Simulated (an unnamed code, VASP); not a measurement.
**Two plane-wave programs on Sc**

```
Sc
1.0
     0.00000    2.08886    2.08886
     2.08886    0.00000    2.08886
     2.08886    2.08886    0.00000
Sc
1
Direct
  0.00000 0.00000 0.00000
```

Change from the starting cell: strain -0.080 along x and y, -0.080 along z, atoms carried along.

Alike in both runs: task single point; functional r2SCAN; k mesh 18 × 18 × 18; occupations gaussian, width 0.15 eV; no spin polarisation.

|  | VASP | unnamed code |
| --- | --- | --- |
| version | VASP 6.6.1 | unnamed code |
| potentials or method | VASP PAW PBE potentials, release 64 (Sc_sv) | scalar-relativistic, plane waves, PAW |
| plane-wave cutoff (eV) | 520 | 500 |
| valence electrons in the cell | 11 | 11 |

|  | VASP | unnamed code | unnamed code less VASP |
| --- | --- | --- | --- |
| gap on the k mesh at the Fermi level (eV) | none | none | - |
| pressure (GPa) | 26.6 | 26.2 | -0.42 |

VASP's potentials were made for PBE, not for r2SCAN. A gap of «none» marks a metal or a gap that the smearing closes.

Time and hardware:

|  | VASP | unnamed code |
| --- | --- | --- |
| wall time | not given | 4.8 s |
| run on | 1 core | 1 thread |
| processor | Intel Xeon 8259CL | Arm Neoverse V1 |
| launch command | `mpirun -np 1 vasp_std > vasp.out` | `dft run input.yaml --threads 1 --pin off --max-ram 2560MiB --backend cpu --events-out ev --progress --plain --runs-dir out` |

Each time is that of a single run on a shared host, so it is rough. A run may also have computed things that aren't shown. The unnamed code was a development build. These times show the scale of the cost.
